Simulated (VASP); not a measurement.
Write the native input for VASP 6.6.1 that does the following.

| Quantity | Value |
| --- | --- |
| Task | single point |
| Functional | LDA |
| Potentials or basis | VASP PAW LDA potentials, release 64 (Li_sv, Bi_d, Se) |
| Cutoff | 520 eV |
| k mesh | 8 × 8 × 8 |
| Occupations | gaussian, width 0.01 eV |
| Spin | no spin polarisation |
| Dipole correction | no |
| Further INCAR settings | ALGO = Normal; EDIFF = 1e-07; NBANDS = 23 |

The structure of LiBiSe2 lies in POSCAR:

```
LiBiSe2
1.0
    2.0599089268      1.1892889734      6.6134011414
   -2.0599089268      1.1892889734      6.6134011414
    0.0000000000     -2.3785779468      6.6134011414
Li Bi Se
1 1 2
Direct
    1.0000000000      0.0000000000      0.0000000000
    0.5000000000      0.5000000000      0.5000000000
    0.2543314314      0.2543314314      0.2543314314
    0.7456685686      0.7456685686      0.7456685686
```

These files were run (other wordings do the same):

INCAR

```
  ALGO = Normal
  EDIFF = 1E-7
  ENCUT = 520
  GGA = CA
  ISIF = 2
  ISMEAR = 0
  LASPH = True
  LCHARG = True
  LELF = True
  LREAL = False
  LVHAR = True
  LWAVE = False
  NBANDS = 23
  NELM = 80
  PREC = Accurate
  SIGMA = 0.01
```

KPOINTS

```
k-points
0
Gamma
  8 8 8
```

Potentials or basis: VASP PAW LDA potentials, release 64 (Li_sv, Bi_d, Se).

Run with:

```sh
$ cat potpaw_LDA.64/Li_sv/POTCAR potpaw_LDA.64/Bi_d/POTCAR potpaw_LDA.64/Se/POTCAR > POTCAR
$ mpirun -np 1 vasp_std > vasp.out
```

Results of the run:

The largest force is 0.059 eV/Å and the band gap on the k mesh is 0.92 eV.

Caveat: spin-orbit coupling is left out, which moves the levels of the heavy elements.

It took 7.1 min on 1 thread of Intel(R) Xeon(R) Platinum 8488C (Sapphire Rapids), on a shared host, peak memory 0.39 GiB.
